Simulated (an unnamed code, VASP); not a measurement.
**TiAl: VASP beside the unnamed code**

INCAR

```
PREC = Accurate ; ENCUT = 600
EDIFF = 1E-7 ; ISMEAR = 0
SIGMA = 0.1 ; LREAL = False
LASPH = True ; NELM = 60
ALGO = Fast ; ISIF = 3
LWAVE = False ; LCHARG = False
GGA = PE ; IBRION = 2
NSW = 100 ; EDIFFG = -0.05
```

The input KPOINTS:

```
Automatic mesh
0
Gamma
  6 6 6
```

Contents of POSCAR:

```
TiAl
1.0
    3.0180000000      0.0000000000      0.0000000000
    0.0000000000      3.0180000000      0.0000000000
    0.0000000000      0.0000000000      3.0180000000
Ti Al
1 1
Direct
    0.5000000000      0.5000000000      0.5000000000
    0.0000000000      0.0000000000      0.0000000000
```

Input for the unnamed code:

```yaml
crystal:
  lattice:
    - [3.018, 0.0, 0.0]
    - [0.0, 3.018, 0.0]
    - [0.0, 0.0, 3.018]
  atoms:
    - { symbol: Ti, position: [0.5, 0.5, 0.5] }
    - { symbol: Al, position: [0.0, 0.0, 0.0] }
basis:
  ecutwfc: 420
kpoints:
  mp_grid: { grid: [6, 6, 6] }
hamiltonian:
  xc: pbe
scf:
  occupations: { method: gaussian, width: 0.1 }
output:
  forces: true
  stress: true
  eigenvalues: true
relax:
  adjacent_minimum: "off"
  f_tol: 0.05
  max_steps: 80
  cell: { stress_tol: 0.5 }
```

Alike in both runs: task relaxation of cell and atoms; functional PBE; k mesh 6 × 6 × 6; occupations gaussian, width 0.1 eV; no spin polarisation.

```csv
,VASP,unnamed code
version,VASP 6.6.1,unnamed code
potentials or method,"VASP PAW PBE potentials, release 64 (Ti_sv, Al), cutoff 600 eV","scalar-relativistic, plane waves, PAW"
valence electrons in the cell,15,15
```

|  | VASP | unnamed code | unnamed code less VASP |
| --- | --- | --- | --- |
| gap on the k mesh at the Fermi level, each at its own relaxed structure (eV) | none | none | - |
| relaxed volume (Å³/atom) | 16.14 | 16.14 | +0.003 |
| relaxed cell length with the largest relative difference (Å) | 3.184 | 3.184 | +0.0002 |

A gap of «none» marks a metal or a gap that the smearing closes.

Noted on VASP's run: the volume moved by over 15 %.

Cost of the runs:

|  | VASP | unnamed code |
| --- | --- | --- |
| wall time | not given | 4.7 s |
| run on | 1 core | 1 thread |
| processor | Intel Xeon 8259CL | Arm Neoverse V1 |
| launch command | `mpirun -np 1 vasp_std > vasp.out` | `dft run input.yaml --threads 1 --pin off --max-ram 2560MiB --backend cpu --events-out ev --progress --plain --runs-dir out` |

Each run was timed once on a shared host, so it is rough. The unnamed code's time covers its whole relaxation, of 6 steps. The unnamed code was a development build.
